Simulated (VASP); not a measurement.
# Eu (Im-3m) in VASP: a series of runs

Eu is run at these levels: PBE; tasks: electric field gradients.

All numbers are computed with VASP 6.6.1; they aren't measurements. Logs are shortened: lines on timing, memory, paths and dates and some standing lists are left out, and cuts for length are marked.

### Step 1. The cell of the first run

The structure is cubic, space group Im-3m (No. 229). Conventional cell: a = 4.325 Å, b = 4.325 Å, c = 4.325 Å, α = 90.00°, β = 90.00°, γ = 90.00°. Within 4.9 Å of Eu (site symmetry m-3m) lie 14 Eu at 3.75 to 4.32 Å.

### Step 2. Electric field gradients, PBE, collinear spin, ferromagnetic start (volume scaled by 0.96)

INCAR reads:

```
PREC = Accurate ; ENCUT = 520
EDIFF = 1E-8 ; ISMEAR = -1
SIGMA = 0.05 ; LREAL = F
LASPH = T ; NELM = 150
ALGO = Normal ; ISIF = 2
LWAVE = F ; LCHARG = F
ISPIN = 2 ; MAGMOM = 7
LORBIT = 11 ; LMAXMIX = 6
GGA = PE ; LEFG = T
NBANDS = 18
```

KPOINTS reads:

```
Automatic mesh
0
Gamma
  14 14 14
```

POSCAR reads:

```
Eu
1.0
   -2.1624327475      2.1624327475      2.1624327475
    2.1624327475     -2.1624327475      2.1624327475
    2.1624327475      2.1624327475     -2.1624327475
Eu
1
Direct
    0.0000000000      0.0000000000      0.0000000000
```

Potentials or basis: VASP PAW PBE potentials, release 64 (Eu).

Launch:

```bash
$ cat potpaw_PBE.64/Eu/POTCAR > POTCAR
$ mpirun -np 1 vasp_std > vasp.out
```

OUTCAR:

```text
PREC = Accurate
   ENCUT = 520
   EDIFF = 1E-8
   ISMEAR = -1
   LREAL = F
   LASPH = T
   NELM = 150
   ISIF = 2
   ISPIN = 2
   LORBIT = 11
   GGA = PE

 ion  position               nearest neighbor table
   1  0.000  0.000  0.000-

  LATTYP: Found a body centered cubic cell.
 ALAT       =     4.3248654950

  Lattice vectors:

 A1 = (  -2.1624327475,   2.1624327475,   2.1624327475)
 A2 = (   2.1624327475,  -2.1624327475,   2.1624327475)
 A3 = (   2.1624327475,   2.1624327475,  -2.1624327475)

Analysis of symmetry for initial positions (statically):
=====================================================================
 Subroutine PRICEL returns:
 Original cell was already a primitive cell.

 Routine SETGRP: Setting up the symmetry group for a
 body centered cubic supercell.

 Subroutine GETGRP returns: Found 48 space group operations
 (whereof 48 operations were pure point group operations)
 out of a pool of 48 trial point group operations.

The static configuration has the point symmetry O_h .

Analysis of symmetry for dynamics (positions and initial velocities):
=====================================================================
 Subroutine PRICEL returns:
 Original cell was already a primitive cell.

 Routine SETGRP: Setting up the symmetry group for a
 body centered cubic supercell.

 Subroutine GETGRP returns: Found 48 space group operations
 (whereof 48 operations were pure point group operations)
 out of a pool of 48 trial point group operations.

The dynamic configuration has the point symmetry O_h .

Analysis of structural, dynamic, and magnetic symmetry:
=====================================================================
 Subroutine PRICEL returns:
 Original cell was already a primitive cell.

 Routine SETGRP: Setting up the symmetry group for a
 body centered cubic supercell.

 Subroutine GETGRP returns: Found 48 space group operations
 (whereof 48 operations were pure point group operations)
 out of a pool of 48 trial point group operations.

The overall configuration has the point symmetry O_h .

 Subroutine INISYM returns: Found 48 space group operations
 (whereof 48 operations are pure point group operations),
 and found     1 'primitive' translations

----------------------------------------------------------------------------------------

                                     Primitive cell

  volume of cell :      40.4471

  direct lattice vectors                    reciprocal lattice vectors
    -2.162432748  2.162432748  2.162432748     0.000000000  0.231221064  0.231221064
     2.162432748 -2.162432748  2.162432748     0.231221064  0.000000000  0.231221064
     2.162432748  2.162432748 -2.162432748     0.231221064  0.231221064  0.000000000

  length of vectors
     3.745443387  3.745443387  3.745443387     0.326995964  0.326995964  0.326995964

  position of ions in fractional coordinates (direct lattice)
     0.000000000  0.000000000  0.000000000

  ion indices of the primitive-cell ions
   primitive index   ion index
                 1           1

----------------------------------------------------------------------------------------

 KPOINTS: Automatic mesh

Automatic generation of k-mesh.
 Grid dimensions read from file:
 generate k-points for:   14   14   14

 Generating k-lattice:

  Cartesian coordinates                     Fractional coordinates (reciprocal lattice)
     0.000000000  0.016515790  0.016515790     0.071428571  0.000000000  0.000000000
     0.016515790  0.000000000  0.016515790     0.000000000  0.071428571  0.000000000
     0.016515790  0.016515790  0.000000000     0.000000000  0.000000000  0.071428571

  Length of vectors
     0.023356855  0.023356855  0.023356855

  Shift w.r.t. Gamma in fractional coordinates (k-lattice)
     0.000000000  0.000000000  0.000000000

 Subroutine IBZKPT returns following result:
 ===========================================

 Found    104 irreducible k-points:

 Following reciprocal coordinates:
            Coordinates               Weight
  0.000000  0.000000  0.000000      1.000000
  0.071429  0.000000  0.000000     12.000000
  0.142857  0.000000  0.000000     12.000000
  0.214286  0.000000  0.000000     12.000000
  0.285714  0.000000  0.000000     12.000000
  0.357143  0.000000  0.000000     12.000000
[... 16 lines left out ...]
  0.285714  0.285714  0.000000     24.000000
  0.357143  0.285714 -0.000000     24.000000
 [... further k-points ...]
   k-points           NKPTS =    104   k-points in BZ     NKDIM =    104   number of bands    NBANDS=     18
   number of dos      NEDOS =    301   number of ions     NIONS =      1
   total plane-waves  NPLWV =  21952
   dimension x,y,z NGX =    28 NGY =   28 NGZ =   28
   dimension x,y,z NGXF=    56 NGYF=   56 NGZF=   56
   ions per type =               1
   NGX,Y,Z   is equivalent  to a cutoff of  12.43, 12.43, 12.43 a.u.
   NGXF,Y,Z  is equivalent  to a cutoff of  24.86, 24.86, 24.86 a.u.
 SYSTEM =  unknown system
   PREC   = accura    normal or accurate (medium, high low for compatibility)
   ISTART =      0    job   : 0-new  1-cont  2-samecut
   ICHARG =      2    charge: 1-file 2-atom 10-const
   ISPIN  =      2    spin polarized calculation?
   LNONCOLLINEAR =      F non collinear calculations
   LSORBIT =      F    spin-orbit coupling
   LASPH  =      T    aspherical Exc in radial PAW
   ENCUT  =  520.0 eV  38.22 Ry    6.18 a.u.   6.96  6.96  6.96*2*pi/ulx,y,z
   NELM   =    150;   NELMIN=  2; NELMDL= -5     # of ELM steps
   EDIFF  = 0.1E-07   stopping-criterion for ELM
   LREAL  =      F    real-space projection
   EDIFFG = 0.1E-06   stopping-criterion for IOM
   NSW    =      0    number of steps for IOM
   IBRION =     -1    ionic relax: 0-MD 1-quasi-New 2-CG
   NFREE  =      0    steps in history (QN), initial steepest desc. (CG)
   ISIF   =      2    stress and relaxation
   ISYM   =      2    0-nonsym 1-usesym 2-fastsym
   POTIM  = 0.5000    time-step for ionic-motion
   TEBEG  =    0.0;   TEEND  =   0.0 temperature during run
   PSTRESS=    0.0 pullay stress
   NELECT =      17.0000    total number of electrons
   NUPDOWN=      -1.0000    fix difference up-down
   EMIN   =  10.00;   EMAX   =-10.00  energy-range for DOS
   EFERMI =   0.00;   METHOD = LEGACY
   ISMEAR =    -1;   SIGMA  =   0.05  broadening in eV -4-tet -1-fermi 0-gaus
   EFERMI_NEDOS =   21; number of points for ismear=-14 and -15
   IALGO  =     38    algorithm
   IMIX   =      4    mixing-type and parameters
     AMIX     =   0.40;   BMIX     =  1.00
     AMIX_MAG =   1.60;   BMIX_MAG =  1.00
  volume/ion in A,a.u.               =      40.45       272.95
  Fermi-wavevector in a.u.,A,eV,Ry     =   1.226296  2.317363 20.460456  1.503801
  Thomas-Fermi vector in A             =   2.361302
   LORBIT       =     11    0 simple, 1 ext, 2 COOP (PROOUT), +10 PAW based schemes
   GGA     = PE    functional components
   LHFCALC =     F    Hartree Fock is set to
   AEXX    =    0.0000 exact exchange contribution
   IVDW    =     0    specifies the selected vdW correction
   LEPSILON=     F    determine dielectric tensor
   LRPA    =     F    only Hartree local field effects (RPA)
 spin polarized calculation
  energy-cutoff  :      520.00
  volume of cell :       40.45
 maximum number of plane-waves:      1112
   NGX = 13   NGY = 13   NGZ = 13

 number of electron      17.0000003 magnetization       7.2354529

 Free energy of the ion-electron system (eV)
  ---------------------------------------------------
  ext. energy  EPLUGINS =         0.00000000
  ---------------------------------------------------
  free energy    TOTEN  =       -11.44241457 eV

  energy without entropy =      -11.43001938  energy(sigma->0) =      -11.43621697

 E-fermi :   2.2562     XC(G=0):  -8.9893

 val. band max:        2.2516605559   @ k =   0.3571   0.1429   0.1429
 cond. band min:       2.2764416870   @ k =   0.2857   0.2857   0.0000
 fundamental gap:      0.0247811311
 Fermi energy:         2.2562153901

 spin component 1

 k-point     1 :       0.0000    0.0000    0.0000
  band No.  band energies     occupation
      1     -39.3587      1.00000
      2     -17.8803      1.00000
      3     -17.8803      1.00000
      4     -17.8803      1.00000
      5      -2.1638      1.00000
      6       1.7194      0.99998
[... 10 lines left out ...]
     17       5.9040      0.00000
     18      11.9323      0.00000

 k-point     2 :       0.0714    0.0000    0.0000
  band No.  band energies     occupation
      1     -39.3567      1.00000
      2     -17.9068      1.00000
      3     -17.8886      1.00000
      4     -17.8804      1.00000
      5      -2.0401      1.00000
      6       1.7178      0.99998
[... 10 lines left out ...]
     17       5.9098      0.00000
     18      12.0510      0.00000
[... 442 lines left out ...]
 k-point    24 :       0.3571    0.2857   -0.0000
  band No.  band energies     occupation
      1     -39.3123      1.00000
      2     -18.2645      1.00000
      3     -18.1874      1.00000
      4     -17.9427      1.00000
      5       1.4722      1.00000
      6       1.7180      0.99998
[... 10 lines left out ...]
     17       7.9701      0.00000
     18       9.6967      0.00000

 [... further k-points ...]

 spin component 2

 k-point     1 :       0.0000    0.0000    0.0000
  band No.  band energies     occupation
      1     -36.2459      1.00000
      2     -15.5594      1.00000
      3     -15.5594      1.00000
      4     -15.5594      1.00000
      5      -1.4118      1.00000
      6       5.1056      0.00000
[... 10 lines left out ...]
     17       7.0006      0.00000
     18      12.9921      0.00000

 k-point     2 :       0.0714    0.0000    0.0000
  band No.  band energies     occupation
      1     -36.2433      1.00000
      2     -15.5931      1.00000
      3     -15.5695      1.00000
      4     -15.5596      1.00000
      5      -1.2818      1.00000
      6       4.9705      0.00000
[... 10 lines left out ...]
     17       7.0795      0.00000
     18      13.1425      0.00000
[... 442 lines left out ...]
 k-point    24 :       0.3571    0.2857   -0.0000
  band No.  band energies     occupation
      1     -36.1857      1.00000
      2     -16.0394      1.00000
      3     -15.9429      1.00000
      4     -15.6374      1.00000
      5       2.4900      0.00923
      6       3.1874      0.00000
[... 10 lines left out ...]
     17       9.3203      0.00000
     18      11.0265      0.00000

 [... further k-points ...]

------------------------ aborting loop because EDIFF is reached ----------------------------------------

  FORCE on cell =-STRESS in cart. coord.  units (eV):
  Direction    XX          YY          ZZ          XY          YZ          ZX
  --------------------------------------------------------------------------------------
  -------------------------------------------------------------------------------------
  Total        0.0831829      0.0831829      0.0831829      0.0000000      0.0000000      0.0000000
  in kB        3.2950121      3.2950121      3.2950121      0.0000000      0.0000000      0.0000000
  external PRESSURE =       3.2950121 kB  Pullay stress =       0.0000000 kB

 VOLUME and BASIS-vectors are now :
 -----------------------------------------------------------------------------
  energy-cutoff  :      520.00
  volume of cell :       40.45
      direct lattice vectors                 reciprocal lattice vectors
    -2.162432748  2.162432748  2.162432748     0.000000000  0.231221064  0.231221064
     2.162432748 -2.162432748  2.162432748     0.231221064  0.000000000  0.231221064
     2.162432748  2.162432748 -2.162432748     0.231221064  0.231221064  0.000000000

 POSITION                                       TOTAL-FORCE (eV/Angst)
 -----------------------------------------------------------------------------------
      0.00000      0.00000      0.00000        -0.000000     -0.000000      0.000000
 -----------------------------------------------------------------------------------
    total drift:                                0.000000     -0.000000      0.000000

  FREE ENERGIE OF THE ION-ELECTRON SYSTEM (eV)
  ---------------------------------------------------
  free  energy   TOTEN  =       -11.4424145713 eV

  energy  without entropy=      -11.4300193771  energy(sigma->0) =      -11.43621697

 Electric field gradients (V/A^2)
---------------------------------------------------------------------
 ion       V_xx      V_yy      V_zz      V_xy      V_xz      V_yz
---------------------------------------------------------------------
   1       0.000     0.000    -0.000     0.002     0.002     0.002
---------------------------------------------------------------------

 Electric field gradients after diagonalization (V/A^2)
 (convention: |V_zz| > |V_xx| > |V_yy|)
----------------------------------------------------------------------
 ion       V_xx      V_yy      V_zz     asymmetry (V_yy - V_xx)/ V_zz
----------------------------------------------------------------------
   1      -0.002    -0.002     0.003       0.000
----------------------------------------------------------------------

           NMR quadrupolar parameters

 Cq : quadrupolar parameter    Cq=e*Q*V_zz/h
 eta: asymmetry parameters     (V_yy - V_xx)/ V_zz
 Q  : nuclear electric quadrupole moment in mb (millibarn)
----------------------------------------------------------------------
 ion       Cq(MHz)       eta       Q (mb)
----------------------------------------------------------------------
   1       0.000       0.000       1.000
----------------------------------------------------------------------

 total charge

# of ion       s       p       d       f       tot
--------------------------------------------------
    1        2.087   5.708   0.311   6.632  14.739

 magnetization (x)

# of ion       s       p       d       f       tot
--------------------------------------------------
    1       -0.003  -0.095   0.125   6.629   6.657
```

It took 6.3 min on 1 thread of Oxide Virtual Turin-like, shared host; peak memory 0.24 GiB.

Results:

* Free energy: -11.4424 eV
* Pressure: 0.3 GPa
* Net moment: 7.24 μB per cell
* Site moments: Eu +6.66 μB
* Valence electrons inside the program's atomic spheres: Eu 14.74

Levels at points of the mesh, in eV from the Fermi level:
Spin up:
| k point | band 9 | band 10 | band 11 | band 12 | band 13 | band 14 | band 15 | band 16 |
| --- | --- | --- | --- | --- | --- | --- | --- | --- |
| (0.00, 0.00, 0.00) | -0.37 | -0.37 | -0.37 | -0.32 | 1.85 | 1.85 | 1.85 | 3.65 |
| (0.50, 0.00, 0.00) | -0.38 | -0.38 | -0.36 | -0.35 | 0.40 | 0.97 | 3.56 | 4.30 |
| (0.50, 0.50, 0.50) | -0.49 | -0.49 | -0.32 | -0.32 | -0.32 | 5.28 | 5.28 | 5.28 |
Spin down:
```
           k point  band 3  band 4  band 5  band 6  band 7  band 8
(0.00, 0.00, 0.00)  -17.82  -17.82   -3.67    2.85    2.85    2.85
(0.50, 0.00, 0.00)  -18.02  -17.82   -1.00    1.28    1.69    3.88
(0.50, 0.50, 0.50)  -18.25  -18.25   -0.42   -0.42    3.97    3.97
```

Caveat: without QUAD_EFG the Cq values of the log hold for a quadrupole moment of 1 mb, not for the nuclei; spin-orbit coupling is left out, which moves the levels of the heavy elements. The state reached can hang on the start; a lower one may exist.

[end of part 1 of 2]
